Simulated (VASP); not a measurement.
Set up this calculation in VASP 6.6.1, as the native input.

* Task: single point
* Functional: PBEsol
* Potentials or basis: VASP PAW PBE potentials, release 64 (Ra_sv, S)
* Cutoff: 520 eV
* k mesh: 6 × 6 × 4
* Occupations: gaussian, width 0.05 eV
* Spin: no spin polarisation
* Dipole correction: no
* Further INCAR settings: ALGO = Fast; EDIFF = 1e-06; NBANDS = 15

The structure of RaS lies in POSCAR:

```
RaS
1.0
    4.6917447355     -0.0000000001      0.0000000000
   -2.3458723676      4.0631701290      0.0000000000
    0.0000000000      0.0000000000      4.2096012366
Ra S
1 1
Direct
    0.0000000000      0.0000000000      0.0000000000
    0.6666666667      0.3333333333      0.5000000000
```

The input as run:

INCAR

```
PREC = Accurate
ENCUT = 520
EDIFF = 1E-6
ISMEAR = 0
SIGMA = 0.05
LREAL = F
LASPH = T
NELM = 100
ALGO = Fast
ISIF = 2
LWAVE = F
LCHARG = F
GGA = PS
NBANDS = 15
```

KPOINTS

```
Automatic mesh
0
Gamma
  6 6 4
```

Potentials or basis: VASP PAW PBE potentials, release 64 (Ra_sv, S).

Command:

```bash
$ cat potpaw_PBE.64/Ra_sv/POTCAR potpaw_PBE.64/S/POTCAR > POTCAR
$ mpirun -np 1 vasp_std > vasp.out
```

Results of the run:

| Property | Result |
| --- | --- |
| Pressure | -4.6 GPa |
| Band gap on the k mesh | 1.70 eV |

Caveat: the cell stands under tension; the PAW data sets were made with another functional, which shifts forces and pressure a little; spin-orbit coupling is left out, which moves the levels of the heavy elements.

Run time: 17 s on 1 thread of Intel(R) Xeon(R) 6975P-C (Granite Rapids) (shared host), peak memory 0.21 GiB.
